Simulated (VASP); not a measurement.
Write the native input for VASP 6.6.1 that does the following.

```yaml
Task: single point
Functional: r2SCAN
Potentials_or_basis: VASP PAW PBE potentials, release 64 (Rb_sv, Ag, Br)
Cutoff: 550 eV
k_mesh: 4 × 4 × 4
Occupations: gaussian, width 0.01 eV
Spin: no spin polarisation
Dipole_correction: no
Further_INCAR_settings: ALGO = Normal; EDIFF = 1e-06; NBANDS = 25
```

RbAgBr2:

```xyz
4
Lattice="2.2207 1.2821 7.3200 -2.2207 1.2821 7.3200 0.0000 -2.5642 7.3200" Properties=species:S:1:pos:R:3 pbc="T T T"
Rb    2.2207    1.2821    7.3200
Ag    0.0000    0.0000   10.9800
Br    0.0000    0.0000    5.1279
Br    0.0000    0.0000   16.8321
```

These files were run (other wordings do the same):

POSCAR

```
RbAgBr2
1.0
    2.2206807678      1.2821106391      7.3199795553
   -2.2206807678      1.2821106391      7.3199795553
    0.0000000000     -2.5642212781      7.3199795553
Rb Ag Br
1 1 2
Direct
    1.0000000000      0.0000000000      0.0000000000
    0.5000000000      0.5000000000      0.5000000000
    0.2335097426      0.2335097426      0.2335097426
    0.7664902574      0.7664902574      0.7664902574
```

INCAR.step1

```
SYSTEM = RbAgBr2
  ALGO = Normal
  EDIFF = 1E-5
  ENCUT = 550
  GGA = PE
  GGA_COMPAT = .FALSE.
  ISMEAR = 0
  LASPH = .TRUE.
  LCHARG = .FALSE.
  LREAL = .FALSE.
  LWAVE = .TRUE.
  NBANDS = 25
  NELM = 120
  PREC = Accurate
  SIGMA = 0.01
```

INCAR.step2

```
SYSTEM = RbAgBr2
  ALGO = Normal
  EDIFF = 1E-6
  ENCUT = 550
  GGA_COMPAT = .FALSE.
  ISIF = 2
  ISMEAR = 0
  ISTART = 1
  LASPH = .TRUE.
  LCHARG = .TRUE.
  LELF = .TRUE.
  LMIXTAU = .TRUE.
  LREAL = .FALSE.
  LVHAR = .TRUE.
  LWAVE = .FALSE.
  METAGGA = R2SCAN
  NBANDS = 25
  NELM = 120
  PREC = Accurate
  SIGMA = 0.01
```

KPOINTS

```
k-points
0
G
  4 4 4
  0 0 0
```

Potentials or basis: VASP PAW PBE potentials, release 64 (Rb_sv, Ag, Br).

The run is started by

```sh
$ cat potpaw_PBE.64/Rb_sv/POTCAR potpaw_PBE.64/Ag/POTCAR potpaw_PBE.64/Br/POTCAR > POTCAR
$ cp INCAR.step1 INCAR
$ mpirun -np 1 vasp_std > vasp.out
$ cp INCAR.step2 INCAR
$ mpirun -np 1 vasp_std > vasp.out
```

Results of the run:

```
Pressure               : 0.0 GPa
Band gap on the k mesh : 2.71 eV (least direct gap 2.82 eV)
```

Caveat: the PAW data sets were made with another functional, which shifts forces and pressure a little.

Run time: 7.5 min on 1 thread of Intel Xeon 8481C, with other jobs on the host, peak memory 0.56 GiB.
